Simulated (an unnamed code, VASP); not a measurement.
**Two plane-wave programs on Al2Cu**

File INCAR:

```
SYSTEM = Al2Cu
PREC = Accurate
ENCUT = 600
EDIFF = 1E-6
ISMEAR = -1
SIGMA = 0.15
LREAL = .FALSE.
LASPH = .TRUE.
NELM = 60
ALGO = Fast
ISIF = 3
LWAVE = .FALSE.
LCHARG = .FALSE.
GGA = CA
IBRION = 2
NSW = 80
EDIFFG = -0.001
```

File KPOINTS:

```
regular mesh
0
G
  14 14 14
  0 0 0
```

Contents of POSCAR:

```
Al2Cu
1.0
   -2.0047941004      2.0047941004      2.8351093499
    2.0047941004     -2.0047941004      2.8351093499
    2.0047941004      2.0047941004     -2.8351093499
Al Cu
2 1
Direct
    0.7500000000      0.2500000000      0.5000000000
    0.2500000000      0.7500000000      0.5000000000
    0.5000000000      0.5000000000      0.0000000000
```

Input for the unnamed code:

```yaml
crystal:
  lattice:
    - [-2.0047941004, 2.0047941004, 2.8351093499]
    - [2.0047941004, -2.0047941004, 2.8351093499]
    - [2.0047941004, 2.0047941004, -2.8351093499]
  atoms:
    - { symbol: Al, position: [0.75, 0.25, 0.5] }
    - { symbol: Al, position: [0.25, 0.75, 0.5] }
    - { symbol: Cu, position: [0.5, 0.5, 0.0] }
basis:
  ecutwfc: 420
kpoints:
  mp_grid: { grid: [14, 14, 14] }
hamiltonian:
  xc: lda
scf:
  occupations: { method: fermi_dirac, width: 0.15 }
output:
  forces: true
  stress: true
  eigenvalues: true
relax:
  adjacent_minimum: "off"
  f_tol: 0.001
  max_steps: 60
  cell: { stress_tol: 0.01 }
```

Alike in both runs: task relaxation of cell and atoms; functional LDA; k mesh 14 × 14 × 14; occupations fermi-dirac, width 0.15 eV; no spin polarisation.

```csv
,VASP,unnamed code
version,VASP 6.6.1,unnamed code
potentials or method,"VASP PAW LDA potentials, release 64 (Al, Cu)","scalar-relativistic, plane waves, PAW"
plane-wave cutoff (eV),600,420
valence electrons in the cell,17,25
```

|  | VASP | unnamed code | unnamed code less VASP |
| --- | --- | --- | --- |
| gap on the k mesh at the Fermi level, each at its own relaxed structure (eV) | none | none | - |
| relaxed volume (Å³/atom) | 15.24 | 15.20 | -0.039 |
| relaxed length of the cell vector where the two differ most in proportion (Å) | 4.014 | 4.010 | -0.0034 |

LDA's correlation is that of Perdew and Zunger in VASP and of Perdew and Wang (1992) in the unnamed code. A gap of «none» marks a metal or a gap that the smearing closes. VASP's potentials hold 17 valence electrons a cell and the unnamed code's 25, so a difference there can come from the potentials and not from the codes. The unnamed code's warnings: near symmetry operations not taken.

How long it took:

|  | unnamed code | VASP |
| --- | --- | --- |
| wall time | 44 s | not given |
| run on | 1 thread | 1 core |
| processor | Arm Neoverse V1 | Intel Xeon 8259CL |
| launch command | `dft run input.yaml --threads 1 --pin off --max-ram 3072MiB --backend cpu --events-out ev --progress --plain --runs-dir out` | `mpirun -np 1 vasp_std > vasp.out` |

Each time is that of a single run on a shared host, so it is rough. The unnamed code's time covers its whole relaxation, of 4 steps. The unnamed code was a development build. These times show the scale of the cost.
